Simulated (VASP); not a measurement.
# GaS in VASP: further runs

Runs on GaS. Level: PBE. Tasks: single point.

Program: VASP 6.6.1. These are calculated values, not measurements. Logs are shortened: lines on timing, memory, paths and dates and some standing lists are left out, and cuts for length are marked.

### Step 1. The cell of the first run

The cell holds a slab with vacuum, 8 atoms: a = 3.589 Å, b = 3.589 Å, c = 30.331 Å, α = 90.00°, β = 90.00°, γ = 120.00°.

### Step 2. Single point, PBE, spin-orbit coupling, no magnetisation

INCAR reads:

```
PREC = Accurate
ENCUT = 520
EDIFF = 1E-7
ISMEAR = 0
SIGMA = 0.05
LREAL = False
LASPH = True
NELM = 60
ALGO = Fast
ISIF = 2
LWAVE = False
LCHARG = False
MAGMOM = 0 0 0 0 0 0 0 0 0 0 0 0 0 0 0 0 0 0 0 0 0 0 0 0
LORBIT = 11
LSORBIT = True
GGA_COMPAT = False
LDIPOL = True
IDIPOL = 3
DIPOL = 0.5 0.5 0.500
GGA = PE
NBANDS = 94
LVHAR = True
LVACPOTAV = True
```

KPOINTS reads:

```
Automatic mesh
0
Gamma
  12 12 1
```

POSCAR reads:

```
GaS                                     
1.0
    3.5890998265     -0.0000000000      0.0000000000
   -1.7945499132      3.1082516239      0.0000000000
   -0.0000000000      0.0000000000     30.3305878412
  Ga              S             
     4     4
Direct
     0.3333333329999988    0.6666666670000012    0.3321348615746102
     0.3333333329999988    0.6666666670000012    0.4128980082686711
     0.6666666670000012    0.3333333329999988    0.5871019917313289
     0.6666666670000012    0.3333333329999988    0.6678651384253899
     0.6666666670000012    0.3333333329999988    0.2960529586706778
     0.6666666670000012    0.3333333329999988    0.4488451219112820
     0.3333333329999988    0.6666666670000012    0.5511548780887182
     0.3333333329999988    0.6666666670000012    0.7039470413293223
```

Potentials or basis: VASP PAW PBE potentials, release 64 (Ga_d, S).

Run with:

```
$ cat potpaw_PBE.64/Ga_d/POTCAR potpaw_PBE.64/S/POTCAR > POTCAR
$ mpirun -np 1 vasp_ncl > vasp.out
```

OUTCAR:

```text
PREC = Accurate
   ENCUT = 520
   EDIFF = 1E-7
   ISMEAR = 0
   LREAL = False
   LASPH = True
   NELM = 60
   ISIF = 2
   LORBIT = 11
   LSORBIT = True
   GGA = PE

 ion  position               nearest neighbor table
   1  0.333  0.667  0.332-   5 2.34   5 2.34   5 2.34   2 2.45
   2  0.333  0.667  0.413-   6 2.34   6 2.34   6 2.34   1 2.45
   3  0.667  0.333  0.587-   7 2.34   7 2.34   7 2.34   4 2.45
   4  0.667  0.333  0.668-   8 2.34   8 2.34   8 2.34   3 2.45
   5  0.667  0.333  0.296-   1 2.34   1 2.34   1 2.34
   6  0.667  0.333  0.449-   2 2.34   2 2.34   2 2.34
   7  0.333  0.667  0.551-   3 2.34   3 2.34   3 2.34
   8  0.333  0.667  0.704-   4 2.34   4 2.34   4 2.34

  LATTYP: Found a hexagonal cell.
 ALAT       =     3.5890998265
 C/A-ratio  =     8.4507506917

  Lattice vectors:

 A1 = (   3.5890998265,   0.0000000000,   0.0000000000)
 A2 = (  -1.7945499132,   3.1082516239,   0.0000000000)
 A3 = (   0.0000000000,   0.0000000000,  30.3305878412)

Analysis of symmetry for initial positions (statically):
=====================================================================
 Subroutine PRICEL returns:
 Original cell was already a primitive cell.

 Routine SETGRP: Setting up the symmetry group for a
 hexagonal supercell.

 Subroutine GETGRP returns: Found 12 space group operations
 (whereof 12 operations were pure point group operations)
 out of a pool of 24 trial point group operations.

The static configuration has the point symmetry D_3d.

Analysis of symmetry for dynamics (positions and initial velocities):
=====================================================================
 Subroutine PRICEL returns:
 Original cell was already a primitive cell.

 Routine SETGRP: Setting up the symmetry group for a
 hexagonal supercell.

 Subroutine GETGRP returns: Found 12 space group operations
 (whereof 12 operations were pure point group operations)
 out of a pool of 24 trial point group operations.

The dynamic configuration has the point symmetry D_3d.

Analysis of structural, dynamic, and magnetic symmetry:
=====================================================================
 Subroutine PRICEL returns:
 Original cell was already a primitive cell.

 Routine SETGRP: Setting up the symmetry group for a
 hexagonal supercell.

 Subroutine GETGRP returns: Found 12 space group operations
[... 1925 lines left out ...]
     -0.00000      2.07217     12.52344         0.000000     -0.000000     -0.000068
      1.79455      1.03608     17.80715         0.000000      0.000000      0.000068
      1.79455      1.03608     20.25674        -0.000000      0.000000      0.065637
      1.79455      1.03608      8.97946        -0.000000      0.000000     -0.080062
      1.79455      1.03608     13.61374        -0.000000     -0.000000     -0.015449
     -0.00000      2.07217     16.71685         0.000000      0.000000      0.015449
     -0.00000      2.07217     21.35113        -0.000000      0.000000      0.080062
 -----------------------------------------------------------------------------------
    total drift:                               -0.000000      0.000000      0.000000

  FREE ENERGIE OF THE ION-ELECTRON SYSTEM (eV)
  ---------------------------------------------------
  free  energy   TOTEN  =       -33.2854709250 eV

  energy  without entropy=      -33.2854709249  energy(sigma->0) =      -33.28547092

 vacuum level on the upper side and lower side of the slab         4.835         4.835

 Spin-Orbit-Coupling matrix elements

 Ion:    1  E_soc:     -0.0110645
 l=   1
     0.0000000    -0.0010563    -0.0009093
    -0.0010563     0.0000000    -0.0010563
    -0.0009093    -0.0010563     0.0000000
 l=   2
     0.0000000    -0.0001661     0.0000000    -0.0001661    -0.0006670
    -0.0001661     0.0000000    -0.0005077    -0.0001635    -0.0001661
     0.0000000    -0.0005077     0.0000000    -0.0005077     0.0000000
    -0.0001661    -0.0001635    -0.0005077     0.0000000    -0.0001661
    -0.0006670    -0.0001661     0.0000000    -0.0001661     0.0000000
 l=   3
     0.0000000     0.0000000     0.0000000     0.0000000     0.0000000     0.0000000     0.0000000
     0.0000000     0.0000000     0.0000000     0.0000000     0.0000000     0.0000000     0.0000000
     0.0000000     0.0000000     0.0000000     0.0000000     0.0000000     0.0000000     0.0000000
     0.0000000     0.0000000     0.0000000     0.0000000     0.0000000     0.0000000     0.0000000
[... 129 lines left out ...]
 l=   2
     0.0000000     0.0000000     0.0000000     0.0000000     0.0000000
     0.0000000     0.0000000     0.0000000     0.0000000     0.0000000
     0.0000000     0.0000000     0.0000000     0.0000000     0.0000000
     0.0000000     0.0000000     0.0000000     0.0000000     0.0000000
     0.0000000     0.0000000     0.0000000     0.0000000     0.0000000
 l=   3
     0.0000000     0.0000000     0.0000000     0.0000000     0.0000000     0.0000000     0.0000000
     0.0000000     0.0000000     0.0000000     0.0000000     0.0000000     0.0000000     0.0000000
     0.0000000     0.0000000     0.0000000     0.0000000     0.0000000     0.0000000     0.0000000
     0.0000000     0.0000000     0.0000000     0.0000000     0.0000000     0.0000000     0.0000000
     0.0000000     0.0000000     0.0000000     0.0000000     0.0000000     0.0000000     0.0000000
     0.0000000     0.0000000     0.0000000     0.0000000     0.0000000     0.0000000     0.0000000
     0.0000000     0.0000000     0.0000000     0.0000000     0.0000000     0.0000000     0.0000000

 total charge

# of ion       s       p       d       tot
------------------------------------------
    1        0.875   0.764  10.014  11.653
    2        0.875   0.765  10.015  11.655
    3        0.875   0.765  10.015  11.655
    4        0.875   0.764  10.014  11.653
    5        1.347   2.376   0.000   3.723
    6        1.348   2.377   0.000   3.725
    7        1.348   2.377   0.000   3.725
    8        1.347   2.376   0.000   3.723
--------------------------------------------------
tot          8.891  12.564  40.058  61.513

 magnetization (x)

# of ion       s       p       d       tot
------------------------------------------
    1       -0.000  -0.000  -0.000  -0.000
    2       -0.000   0.000   0.000  -0.000
    3        0.000   0.000   0.000   0.000
    4       -0.000  -0.000  -0.000  -0.000
    5        0.000   0.000   0.000   0.000
    6        0.000   0.000   0.000   0.000
    7        0.000   0.000   0.000   0.000
    8        0.000   0.000   0.000   0.000
--------------------------------------------------
tot         -0.000  -0.000  -0.000  -0.000

 magnetization (y)

# of ion       s       p       d       tot
------------------------------------------
    1        0.000   0.000   0.000   0.000
    2        0.000   0.000   0.000   0.000
    3        0.000   0.000   0.000   0.000
    4        0.000   0.000   0.000   0.000
    5        0.000  -0.000   0.000  -0.000
    6        0.000  -0.000   0.000  -0.000
    7        0.000   0.000   0.000   0.000
    8        0.000  -0.000   0.000  -0.000
--------------------------------------------------
tot          0.000   0.000   0.000   0.000

 magnetization (z)

# of ion       s       p       d       tot
------------------------------------------
    1        0.000   0.000   0.000   0.000
    2        0.000   0.000   0.000   0.000
    3        0.000   0.000   0.000   0.000
    4        0.000   0.000   0.000   0.000
    5        0.000   0.000   0.000   0.000
    6        0.000   0.000   0.000   0.000
    7        0.000   0.000   0.000   0.000
    8        0.000   0.000   0.000   0.000
--------------------------------------------------
tot          0.000   0.000   0.000   0.000
```

OSZICAR:

```text
N       E                     dE             d eps       ncg     rms          rms(c)
DAV:   1     0.816513256783E+03    0.81651E+03   -0.32669E+04  3844   0.185E+03
DAV:   2     0.132254337261E+03   -0.68426E+03   -0.65681E+03  4036   0.502E+02
DAV:   3    -0.165490810820E+02   -0.14880E+03   -0.14307E+03  4584   0.192E+02
[... 19 lines left out ...]
RMM:  23    -0.332854688610E+02   -0.18190E-05   -0.72221E-08  2993   0.126E-03    0.434E-04
RMM:  24    -0.332854698735E+02   -0.10126E-05   -0.51789E-08  2937   0.814E-04    0.294E-04
RMM:  25    -0.332854704575E+02   -0.58399E-06   -0.26166E-08  2761   0.688E-04    0.120E-04
RMM:  26    -0.332854708484E+02   -0.39086E-06   -0.22029E-08  2430   0.495E-04    0.454E-05
RMM:  27    -0.332854709250E+02   -0.76561E-07   -0.90480E-09  2063   0.463E-04
   1 F= -.33285471E+02 E0= -.33285471E+02  d E =-.159489E-10  mag=     0.0000    -0.0000     0.0000
```

stdout:

```text
POSCAR found type information on POSCAR GaS
 POSCAR found :  2 types and       8 ions
 scaLAPACK will be used
 LDA part: xc-table for (Slater+PW92), standard interpolation
 POSCAR, INCAR and KPOINTS ok, starting setup
 FFT: planning ... GRIDC
 FFT: planning ... GRID_SOFT
 FFT: planning ... GRID
 WAVECAR not read
 entering main loop
 -----------------------------------------------------------------------------
|                                                                             |
|           W    W    AA    RRRRR   N    N  II  N    N   GGGG   !!!           |
|           W    W   A  A   R    R  NN   N  II  NN   N  G    G  !!!           |
|           W    W  A    A  R    R  N N  N  II  N N  N  G       !!!           |
|           W WW W  AAAAAA  RRRRR   N  N N  II  N  N N  G  GGG   !            |
|           WW  WW  A    A  R   R   N   NN  II  N   NN  G    G                |
|           W    W  A    A  R    R  N    N  II  N    N   GGGG   !!!           |
|                                                                             |
|     Did not find any points to average over, which means that no vacuum     |
|     field-free region was found. Please increase the size of  your cell     |
|     in the dimension of the dipole correction to obtain accurate            |
|     workfunction values.                                                    |
|                                                                             |
 -----------------------------------------------------------------------------
```

Wall time 67 min (1 thread of Intel Xeon Platinum 8488C (Sapphire Rapids), shared host); peak memory 1.6 GiB.

Results:

```yaml
Free_energy: -33.2855 eV
Largest_force: 0.080 eV/Å
Valence_electrons_inside_the_program's_atomic_spheres: Ga 11.65; S 3.72, 3.73 (each value once)
```

Forces on the atoms (eV/Å):
```
Ga   0.000  0.000 -0.066
Ga   0.000  0.000  0.000
Ga   0.000  0.000  0.000
Ga   0.000  0.000  0.066
S    0.000  0.000 -0.080
S    0.000  0.000 -0.015
S    0.000  0.000  0.015
S    0.000  0.000  0.080
```

### Step 3. Single point, PBE

INCAR reads:

```
PREC = Accurate
ENCUT = 500
EDIFF = 1E-7
ISMEAR = 0
SIGMA = 0.05
LREAL = False
LASPH = True
NELM = 60
ALGO = Fast
ISIF = 2
LWAVE = False
LCHARG = False
LDIPOL = True
IDIPOL = 3
DIPOL = 0.5 0.5 0.500
GGA = PE
NBANDS = 28
LVHAR = True
LVACPOTAV = True
```

KPOINTS reads:

```
Automatic mesh
0
Gamma
  18 18 1
```

POSCAR is that of step 2.

Potentials or basis: VASP PAW PBE potentials, release 64 (Ga, S).

Run with:

```
$ cat potpaw_PBE.64/Ga/POTCAR potpaw_PBE.64/S/POTCAR > POTCAR
$ mpirun -np 1 vasp_std > vasp.out
```

Wall time 10 min (1 thread of Intel Xeon Platinum 8488C (Sapphire Rapids), shared host); peak memory 0.61 GiB.

It converged, with:

```yaml
Free_energy: -33.2949 eV
Largest_force: 0.219 eV/Å
Band_gap_on_the_k_mesh: 2.09 eV (least direct gap 2.27 eV)
```

Forces on the atoms (eV/Å):
```
Ga   0.000  0.000  0.049
Ga   0.000  0.000 -0.115
Ga   0.000  0.000  0.115
Ga   0.000  0.000 -0.049
S    0.000  0.000 -0.219
S    0.000  0.000  0.126
S    0.000  0.000 -0.126
S    0.000  0.000  0.219
```

Levels at points of the mesh, in eV from the valence-band top:
```csv
k point,band 15,band 16,band 17,band 18,band 19,band 20,band 21,band 22
"(0.00, 0.00, 0.00)",-1.04,-1.04,-0.73,-0.03,2.24,2.61,3.33,3.44
"(0.50, 0.00, 0.00)",-2.20,-2.06,-1.65,-1.39,2.09,2.27,2.41,2.68
```
